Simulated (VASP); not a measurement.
Rh: vibrations by perturbation theory with LDA

Crystal: Rh.

```xyz
2
Lattice="2.6538 0.0000 0.0000 -1.3269 2.2982 0.0000 0.0000 0.0000 4.2793" Properties=species:S:1:pos:R:3 pbc="T T T"
Rh    1.3269    0.7661    3.2095
Rh    0.0000    1.5322    1.0698
```

This isn't the form of Rh at room conditions, which is fcc.

| Item | Value |
| --- | --- |
| Program | VASP 6.6.1 |
| Task | vibrations by perturbation theory |
| Functional | LDA |
| Potentials or basis | VASP PAW LDA potentials, release 64 (Rh_pv) |
| Cutoff | 520 eV |
| k mesh | 18 × 18 × 10 |
| Occupations | fermi-dirac, width 0.15 eV |
| Spin | no spin polarisation |
| Dipole correction | no |
| Further INCAR settings | ALGO = Fast; EDIFF = 1e-08; IBRION = 8; NSW = 1 |

```json
{
  "Highest phonon frequency at Γ": "273 cm⁻¹"
}
```

Phonon frequencies in cm⁻¹ (negative: imaginary):
```tsv
q point	frequencies
(0.000, 0.000, 0.000)	0 0 0 162 162 273
```

It took 12 min on 1 thread of AMD EPYC 9R45 96-Core Processor (Zen 5) (shared host), peak memory 0.88 GiB.

Caveat: the cell stands under pressure or tension, which shifts response properties.
